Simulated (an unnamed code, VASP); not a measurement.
**One calculation of TiC, two programs**

```xyz
2
Lattice="0.0000 2.1304 2.1304 2.1304 0.0000 2.1304 2.1304 2.1304 0.0000" Properties=species:S:1:pos:R:3 pbc="T T T"
Ti    0.0000    0.0000    0.0000
C     2.1304    2.1304    2.1304
```

Alike in both runs: functional LDA; k mesh 16 × 16 × 16; occupations gaussian, width 0.1 eV; no spin polarisation.

The unnamed code relaxed the structure, and its values are those at the end. VASP's run is a single point on that final structure, the one shown.

|  | VASP | unnamed code |
| --- | --- | --- |
| version | VASP 6.6.1 | unnamed code |
| potentials or method | VASP PAW LDA potentials, release 64 (Ti_sv, C) | scalar-relativistic, plane waves, PAW |
| plane-wave cutoff (eV) | 600 | 420 |
| valence electrons in the cell | 16 | 16 |

```tsv
	VASP	unnamed code	unnamed code less VASP
gap on the k mesh at the Fermi level (eV)	none	none	-
pressure (GPa)	0.6	0.0	-0.59
```

The unnamed code warns that its potentials were made for another functional, while VASP's fit it. LDA's correlation is that of Perdew and Zunger in VASP and of Perdew and Wang (1992) in the unnamed code. A gap of «none» marks a metal or a gap that the smearing closes.

Run times:

|  | unnamed code | VASP |
| --- | --- | --- |
| wall time | 3.8 s | not given |
| run on | 4 threads | 1 core |
| processor | AMD EPYC 7R13 (Zen 3) | Intel Xeon 8259CL |
| launch command | `dft run input.yaml --threads 4 --pin off --max-ram 46080MiB --backend cpu --events-out ev --progress --plain --runs-dir out` | `mpirun -np 1 vasp_std > vasp.out` |

Each time is that of a single run on a shared host, so it is rough. The unnamed code's time covers its whole relaxation, of 7 steps. The unnamed code was a development build.
